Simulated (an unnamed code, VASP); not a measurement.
**Two plane-wave programs on Y3NbN4**

```
Y Nb N
1.0
     6.97108    0.00000    0.00000
    -3.48554    6.03713    0.00000
     0.00000    0.00000    5.12195
Y Nb N
3 1 4
Direct
  0.50000 0.00000 0.65254
  0.00000 0.50000 0.65254
  0.50000 0.50000 0.65254
  0.00000 0.00000 0.56543
  0.33333 0.66667 0.80526
  0.66667 0.33333 0.80526
  0.00000 0.00000 0.18294
  0.00000 0.00000 0.94692
```

Alike in both runs: task relaxation of cell and atoms; functional PBE; k mesh 6 × 6 × 8; occupations gaussian, width 0.1 eV; no spin polarisation.

|  | VASP | unnamed code |
| --- | --- | --- |
| version | VASP 6.6.1 | unnamed code |
| potentials or method | VASP PAW PBE potentials, release 64 (Y_sv, Nb_sv, N) | scalar-relativistic, plane waves, PAW |
| plane-wave cutoff (eV) | 600 | 420 |
| valence electrons in the cell | 66 | 66 |

VASP gave:

```
gap on the k mesh at the Fermi level, each at its own relaxed structure (eV)  : none
relaxed volume (Å³/atom)                                                      : 26.98
relaxed length of the cell vector where the two differ most in proportion (Å) : 6.978
```

Problem. Which values does the unnamed code return?

Solution. gap on the k mesh at the Fermi level, each at its own relaxed structure (eV): none; relaxed volume (Å³/atom): 27.06; relaxed length of the cell vector where the two differ most in proportion (Å): 6.985.

A gap of «none» marks a metal or a gap that the smearing closes.

Noted on VASP's run: the standard files for N, O and F lose accuracy on very short bonds.

How long it took:

- unnamed code: 95 s of wall time on 1 thread of an Intel Xeon Platinum 8581C (Emerald Rapids), started by `dft run input.yaml --threads 1 --pin off --max-ram 2560MiB --backend cpu --events-out ev --progress --plain --runs-dir out`.

Each time is that of a single run on a shared host, so it is rough. The unnamed code's time covers its whole relaxation, of 5 steps. The unnamed code was a development build. These times show the scale of the cost.
